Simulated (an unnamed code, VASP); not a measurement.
**Two plane-wave programs on Be2C**

```xyz
3
Lattice="0.0000 2.1497 2.1608 2.1497 0.0000 2.1608 2.1497 2.1497 0.0000" Properties=species:S:1:pos:R:3 pbc="T T T"
C     0.0000    0.0000    0.0000
Be    1.0748    1.0748    1.0804
Be    3.2245    3.2245    3.2412
```

Change from the starting cell: epitaxial_xy strain -0.5%.

Alike in both runs: task single point; functional HSE06; k mesh 8 × 8 × 8; no spin polarisation.

|  | VASP | unnamed code |
| --- | --- | --- |
| version | VASP 6.6.1 | unnamed code |
| potentials or method | VASP PAW PBE potentials, release 64 (C, Be) | plane waves, PAW |
| plane-wave cutoff (eV) | 520 | 420 |
| occupations | gaussian, width 0.01 eV | fixed |
| valence electrons in the cell | 8 | 8 |

VASP gave:

```
gap on the k mesh at the Fermi level (eV)                     : 1.87
pressure (GPa)                                                : 0.2
traceless stress, the component that is largest in VASP (GPa) : -2.06
```

**Question.** Which values does the unnamed code return?

**Answer.** gap on the k mesh at the Fermi level (eV): 1.88; pressure (GPa): -0.1; traceless stress, the component that is largest in VASP (GPa): -2.06.

The unnamed code's warnings: stress exchange threshold loose, stress scf threshold loose.

Cost of the runs:

- unnamed code: 22 s of wall time on 4 threads of an Arm Neoverse V1, started by `dft run input.yaml --threads 4 --pin off --max-ram 4608MiB --backend cpu --events-out ev --progress --plain --runs-dir out`.

Each run was timed once on a host shared with other jobs, which can slow it. A run may also have computed things that aren't shown. The unnamed code was a development build. These times show the scale of the cost.
